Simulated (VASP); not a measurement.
# Al5As (Pmmm) in VASP: a series of runs

Runs on Al5As. Level: PBE. Tasks: single point.

All numbers are computed with VASP 6.6.1; they aren't measurements. Logs are shortened: lines on timing, memory, paths and dates and some standing lists are left out, and cuts for length are marked.

## 1. The cell of the first run

Symmetry: Pmmm, No. 47, orthorhombic system. Conventional cell: a = 2.727 Å, b = 5.246 Å, c = 9.681 Å, α = 90.00°, β = 90.00°, γ = 90.00°. Within 3.4 Å of Al (site symmetry m) lie 5 Al at 2.56 to 2.75 Å and 1 As at 2.76 Å. Al (site symmetry mmm) has 6 Al at 2.73 to 2.75 Å within 3.6 Å. As (site symmetry mmm) has 2 As at 2.73 Å and 4 Al at 2.76 Å within 3.6 Å.

The cell was generated, and may not be a known phase.

## 2. Single point, PBE

Input file INCAR:

```
SYSTEM = Al5As
PREC = Accurate ; ENCUT = 500
EDIFF = 1E-6 ; ISMEAR = 0
SIGMA = 0.2 ; LREAL = .FALSE.
LASPH = .TRUE. ; NELM = 120
ALGO = Normal ; ISIF = 2
LWAVE = .FALSE. ; LCHARG = .FALSE.
GGA = PE ; NBANDS = 19
GGA_COMPAT = .FALSE.
```

Input file KPOINTS:

```
Automatic mesh
0
G
  5 3 3
  0 0 0
```

Input file POSCAR:

```
Al5As
1.0
    2.7274148662      0.0000000000      0.0000000000
    0.0000000000      5.2464467837      0.0000000000
    0.0000000000      0.0000000000      9.6812818850
Al As
5 1
Direct
    0.5000000000      0.7435427982      0.2512639392
    0.5000000000      0.2564572018      0.7487360608
    0.5000000000      0.7435427982      0.7487360608
    0.5000000000      0.2564572018      0.2512639392
    0.5000000000      0.5000000000      0.0000000000
    0.5000000000      0.0000000000      0.5000000000
```

Potentials or basis: VASP PAW PBE potentials, release 64 (Al, As).

The run is started by

```
$ cat potpaw_PBE.64/Al/POTCAR potpaw_PBE.64/As/POTCAR > POTCAR
$ mpirun -np 1 vasp_std > vasp.out
```

OUTCAR:

```text
SYSTEM = Al5As
   PREC = Accurate
   ENCUT = 500
   EDIFF = 1E-6
   ISMEAR = 0
   LREAL = .FALSE.
   LASPH = .TRUE.
   NELM = 120
   ISIF = 2
   GGA = PE

 ion  position               nearest neighbor table
   1  0.500  0.744  0.251-   4 2.56   4 2.69   5 2.75   6 2.76
   2  0.500  0.256  0.749-   3 2.56   3 2.69   5 2.75   6 2.76
   3  0.500  0.744  0.749-   2 2.56   2 2.69   5 2.75   6 2.76
   4  0.500  0.256  0.251-   1 2.56   1 2.69   5 2.75   6 2.76
   5  0.500  0.500  0.000-   1 2.75   2 2.75   3 2.75   4 2.75
   6  0.500  0.000  0.500-   1 2.76   2 2.76   3 2.76   4 2.76

  LATTYP: Found a simple orthorhombic cell.
 ALAT       =     2.7274148662
 B/A-ratio  =     1.9235969008
 C/A-ratio  =     3.5496183602

  Lattice vectors:

 A1 = (   2.7274148662,   0.0000000000,   0.0000000000)
 A2 = (   0.0000000000,   5.2464467837,   0.0000000000)
 A3 = (   0.0000000000,   0.0000000000,   9.6812818850)

Analysis of symmetry for initial positions (statically):
=====================================================================
 Subroutine PRICEL returns:
 Original cell was already a primitive cell.

 Routine SETGRP: Setting up the symmetry group for a
 simple orthorhombic supercell.

 Subroutine GETGRP returns: Found  8 space group operations
 (whereof  8 operations were pure point group operations)
 out of a pool of  8 trial point group operations.

The static configuration has the point symmetry D_2h.

Analysis of symmetry for dynamics (positions and initial velocities):
=====================================================================
 Subroutine PRICEL returns:
 Original cell was already a primitive cell.

 Routine SETGRP: Setting up the symmetry group for a
 simple orthorhombic supercell.

 Subroutine GETGRP returns: Found  8 space group operations
 (whereof  8 operations were pure point group operations)
 out of a pool of  8 trial point group operations.

The dynamic configuration has the point symmetry D_2h.

 Subroutine INISYM returns: Found  8 space group operations
 (whereof  8 operations are pure point group operations),
 and found     1 'primitive' translations

----------------------------------------------------------------------------------------

                                     Primitive cell
[... 85 lines left out ...]
   NELM   =    120;   NELMIN=  2; NELMDL= -5     # of ELM steps
   EDIFF  = 0.1E-05   stopping-criterion for ELM
   LREAL  =      F    real-space projection
   EDIFFG = 0.1E-04   stopping-criterion for IOM
   NSW    =      0    number of steps for IOM
   IBRION =     -1    ionic relax: 0-MD 1-quasi-New 2-CG
   NFREE  =      0    steps in history (QN), initial steepest desc. (CG)
   ISIF   =      2    stress and relaxation
   ISYM   =      2    0-nonsym 1-usesym 2-fastsym
   POTIM  = 0.5000    time-step for ionic-motion
   TEBEG  =    0.0;   TEEND  =   0.0 temperature during run
   PSTRESS=    0.0 pullay stress
   NELECT =      20.0000    total number of electrons
   NUPDOWN=      -1.0000    fix difference up-down
   EMIN   =  10.00;   EMAX   =-10.00  energy-range for DOS
   EFERMI =   0.00;   METHOD = LEGACY
   ISMEAR =     0;   SIGMA  =   0.20  broadening in eV -4-tet -1-fermi 0-gaus
   EFERMI_NEDOS =   21; number of points for ismear=-14 and -15
   IALGO  =     38    algorithm
   IMIX   =      4    mixing-type and parameters
     AMIX     =   0.40;   BMIX     =  1.00
     AMIX_MAG =   1.60;   BMIX_MAG =  1.00
  volume/ion in A,a.u.               =      23.09       155.81
  Fermi-wavevector in a.u.,A,eV,Ry     =   0.858819  1.622933 10.035253  0.737570
  Thomas-Fermi vector in A             =   1.976081
   LORBIT       =      0    0 simple, 1 ext, 2 COOP (PROOUT), +10 PAW based schemes
   GGA     = PE    functional components
   LHFCALC =     F    Hartree Fock is set to
   AEXX    =    0.0000 exact exchange contribution
   IVDW    =     0    specifies the selected vdW correction
   LEPSILON=     F    determine dielectric tensor
   LRPA    =     F    only Hartree local field effects (RPA)
 non-spin polarized calculation
 Gauss-broadening in eV      SIGMA  =   0.20
  energy-cutoff  :      500.00
  volume of cell :      138.53
 maximum number of plane-waves:      3545
 NGX is ok and might be reduce to    20

 number of electron      20.0000000 magnetization

 Free energy of the ion-electron system (eV)
  ---------------------------------------------------
  ext. energy  EPLUGINS =         0.00000000
  ---------------------------------------------------
  free energy    TOTEN  =       -21.07318859 eV

  energy without entropy =      -21.01570237  energy(sigma->0) =      -21.04444548

 E-fermi :   4.4136     XC(G=0):  -8.8548

 val. band max:        4.3337678158   @ k =   0.4000   0.0000   0.3333
 cond. band min:       4.4747838593   @ k =   0.4000   0.0000   0.0000
 fundamental gap:      0.1410160435
 Fermi energy:         4.4135665656

 k-point     1 :       0.0000    0.0000    0.0000
  band No.  band energies     occupation
      1      -8.2084      2.00000
      2      -4.1336      2.00000
      3      -4.0768      2.00000
      4      -0.3346      2.00000
      5      -0.3345      2.00000
      6       0.0413      2.00000
[... 241 lines left out ...]
      6       1.8427      2.00000
[... 11 lines left out ...]
     18       8.8696      0.00000
     19       9.2325      0.00000

------------------------ aborting loop because EDIFF is reached ----------------------------------------

  FORCE on cell =-STRESS in cart. coord.  units (eV):
  Direction    XX          YY          ZZ          XY          YZ          ZX
  --------------------------------------------------------------------------------------
  -------------------------------------------------------------------------------------
  Total       -0.0640701      0.0324176     -0.2652145      0.0000000      0.0000000      0.0000000
  in kB       -0.7409971      0.3749228     -3.0673157      0.0000000      0.0000000      0.0000000
  external PRESSURE =      -1.1444633 kB  Pullay stress =       0.0000000 kB

 VOLUME and BASIS-vectors are now :
 -----------------------------------------------------------------------------
  energy-cutoff  :      500.00
  volume of cell :      138.53
      direct lattice vectors                 reciprocal lattice vectors
     2.727414866  0.000000000  0.000000000     0.366647558  0.000000000  0.000000000
     0.000000000  5.246446784  0.000000000     0.000000000  0.190605193  0.000000000
     0.000000000  0.000000000  9.681281885     0.000000000  0.000000000  0.103292107

 POSITION                                       TOTAL-FORCE (eV/Angst)
 -----------------------------------------------------------------------------------
      1.36371      3.90096      2.43256         0.000000      0.056451     -0.003544
      1.36371      1.34549      7.24872         0.000000     -0.056451      0.003544
      1.36371      3.90096      7.24872        -0.000000      0.056451      0.003544
      1.36371      1.34549      2.43256         0.000000     -0.056451     -0.003544
      1.36371      2.62322      0.00000         0.000000      0.000000      0.000000
      1.36371      0.00000      4.84064         0.000000      0.000000      0.000000
 -----------------------------------------------------------------------------------
    total drift:                                0.000000     -0.000000      0.000000

  FREE ENERGIE OF THE ION-ELECTRON SYSTEM (eV)
  ---------------------------------------------------
  free  energy   TOTEN  =       -21.0731885947 eV

  energy  without entropy=      -21.0157023726  energy(sigma->0) =      -21.04444548
```

Wall time 28 s (1 thread of Intel Xeon 8481C, shared host); peak memory 0.23 GiB.

Results:

```
Free energy            : -21.0732 eV
Pressure               : -0.1 GPa
Largest force          : 0.057 eV/Å
Band gap on the k mesh : zero (bands 10 and 11 overlap by 1.58 eV)
```

Forces on the atoms (eV/Å):
```
Al   0.000  0.056 -0.004
Al   0.000 -0.056  0.004
Al   0.000  0.056  0.004
Al   0.000 -0.056 -0.004
Al   0.000  0.000  0.000
As   0.000  0.000  0.000
```

Caveat: the k points lie up to 0.46 Å⁻¹ apart, too coarse for converged energies and pressures of a metal.

## 3. Single point, PBE

This run uses another cell than the first one, of 30.72 Å³/atom.

Input file INCAR:

```
SYSTEM = Al5As
  ALGO = Normal
  EDIFF = 1E-6
  ENCUT = 500
  GGA = PE
  GGA_COMPAT = .False.
  ISIF = 2
  ISMEAR = 0
  LASPH = .True.
  LCHARG = .False.
  LREAL = .False.
  LWAVE = .False.
  NBANDS = 19
  NELM = 120
  PREC = Accurate
  SIGMA = 0.2
```

Input file KPOINTS:

```
k-points
0
Gamma
  4 4 3
  0 0 0
```

Input file POSCAR:

```
Al5As
1.0
    5.1745538168      0.0000000000      0.0000000000
    0.0000000000      5.1094141721      0.0000000000
    0.0000000000      0.0000000000      6.9719126946
Al As
5 1
Direct
    0.0000000000      0.5000000000      0.3247971720
    0.0000000000      0.5000000000      0.6752028280
    0.0000000000      0.7519637141      0.0000000000
    0.0000000000      0.2480362859      0.0000000000
    0.5000000000      0.0000000000      0.5000000000
    0.0000000000      0.0000000000      0.5000000000
```

Potentials or basis: VASP PAW PBE potentials, release 64 (Al, As).

The run is started by

```
$ cat potpaw_PBE.64/Al/POTCAR potpaw_PBE.64/As/POTCAR > POTCAR
$ mpirun -np 1 vasp_std > vasp.out
```

OUTCAR:

```text
SYSTEM = Al5As
   EDIFF = 1E-6
   ENCUT = 500
   GGA = PE
   ISIF = 2
   ISMEAR = 0
   LASPH = .True.
   LREAL = .False.
   NELM = 120
   PREC = Accurate

 ion  position               nearest neighbor table
   1  0.000  0.500  0.325-   2 2.44   3 2.60   4 2.60   6 2.83   6 2.83
   2  0.000  0.500  0.675-   1 2.44   3 2.60   4 2.60   6 2.83   6 2.83
   3  0.000  0.752  0.000-   4 2.53   4 2.57   1 2.60   2 2.60
   4  0.000  0.248  0.000-   3 2.53   3 2.57   2 2.60   1 2.60
   5  0.500  0.000  0.500-   6 2.59   6 2.59
   6  0.000  0.000  0.500-   5 2.59   5 2.59   1 2.83   1 2.83   2 2.83   2 2.83

  LATTYP: Found a simple orthorhombic cell.
 ALAT       =     5.1094141721
 B/A-ratio  =     1.0127489459
 C/A-ratio  =     1.3645229100

  Lattice vectors:

 A1 = (   0.0000000000,  -5.1094141721,   0.0000000000)
 A2 = (   5.1745538168,   0.0000000000,   0.0000000000)
 A3 = (   0.0000000000,   0.0000000000,   6.9719126946)

Analysis of symmetry for initial positions (statically):
[... 178 lines left out ...]
 cond. band min:       2.4731181470   @ k =   0.0000   0.5000   0.3333
 fundamental gap:      0.0190346618
 Fermi energy:         2.4709190650

 k-point     1 :       0.0000    0.0000    0.0000
  band No.  band energies     occupation
      1      -8.8528      2.00000
      2      -4.8025      2.00000
      3      -2.6139      2.00000
      4      -1.4291      2.00000
      5      -1.3760      2.00000
      6      -1.1511      2.00000
[... 373 lines left out ...]
      6       0.0693      2.00000
[... 11 lines left out ...]
     18       6.5081      0.00000
     19       7.1785      0.00000

------------------------ aborting loop because EDIFF is reached ----------------------------------------

  FORCE on cell =-STRESS in cart. coord.  units (eV):
  Direction    XX          YY          ZZ          XY          YZ          ZX
  --------------------------------------------------------------------------------------
  -------------------------------------------------------------------------------------
  Total        0.3163776     -0.1390690     -0.0188125     -0.0000000      0.0000000      0.0000000
  in kB        2.7499221     -1.2087736     -0.1635167     -0.0000000      0.0000000      0.0000000
  external PRESSURE =       0.4592106 kB  Pullay stress =       0.0000000 kB

 VOLUME and BASIS-vectors are now :
 -----------------------------------------------------------------------------
  energy-cutoff  :      500.00
  volume of cell :      184.33
      direct lattice vectors                 reciprocal lattice vectors
     5.174553817  0.000000000  0.000000000     0.193253377  0.000000000  0.000000000
     0.000000000  5.109414172  0.000000000     0.000000000  0.195717154  0.000000000
     0.000000000  0.000000000  6.971912695     0.000000000  0.000000000  0.143432662

 POSITION                                       TOTAL-FORCE (eV/Angst)
 -----------------------------------------------------------------------------------
      0.00000      2.55471      2.26446         0.000000      0.000000     -0.012060
      0.00000      2.55471      4.70746         0.000000      0.000000      0.012060
      0.00000      3.84209      0.00000         0.000000      0.010938      0.000000
      0.00000      1.26732      0.00000         0.000000     -0.010938      0.000000
      2.58728      0.00000      3.48596         0.000000      0.000000      0.000000
      0.00000      0.00000      3.48596         0.000000      0.000000      0.000000
 -----------------------------------------------------------------------------------
    total drift:                               -0.000000     -0.000000     -0.000000

  FREE ENERGIE OF THE ION-ELECTRON SYSTEM (eV)
  ---------------------------------------------------
  free  energy   TOTEN  =       -18.9952818542 eV

  energy  without entropy=      -18.9230381871  energy(sigma->0) =      -18.95916002
```

stdout:

```text
POSCAR found type information on POSCAR AlAs
 POSCAR found :  2 types and       6 ions
 scaLAPACK will be used
 LDA part: xc-table for (Slater+PW92), standard interpolation
 POSCAR, INCAR and KPOINTS ok, starting setup
 FFT: planning ... GRIDC
 FFT: planning ... GRID_SOFT
 FFT: planning ... GRID
 WAVECAR not read
 entering main loop
```

It took 39 s on 1 thread of Intel Xeon 8481C, shared host; peak memory 0.27 GiB.

Results:

- Free energy: -18.9953 eV
- Pressure: 0.0 GPa
- Largest force: 0.012 eV/Å
- Band gap on the k mesh: zero (bands 10 and 11 overlap by 1.64 eV)

Forces on the atoms (eV/Å):
```
Al   0.000  0.000 -0.012
Al   0.000  0.000  0.012
Al   0.000  0.011  0.000
Al   0.000 -0.011  0.000
Al   0.000  0.000  0.000
As   0.000  0.000  0.000
```

Levels at points of the mesh, in eV from the Fermi level:
```
           k point  band 7  band 8  band 9  band 10  band 11  band 12  band 13  band 14
(0.00, 0.00, 0.00)   -2.62   -1.79   -0.60    -0.55    -0.14     0.49     2.11     2.52
(0.50, 0.00, 0.00)   -1.72   -1.29   -0.39    -0.37    -0.15     0.64     1.19     1.37
(0.00, 0.50, 0.00)   -3.31   -2.29   -0.31     1.26     1.77     2.05     2.31     2.31
(0.50, 0.50, 0.00)   -3.13   -2.01    0.51     0.74     0.89     1.44     2.19     2.41
```

The gap in the log of VASP goes by the Fermi energy; the results here count the filled bands.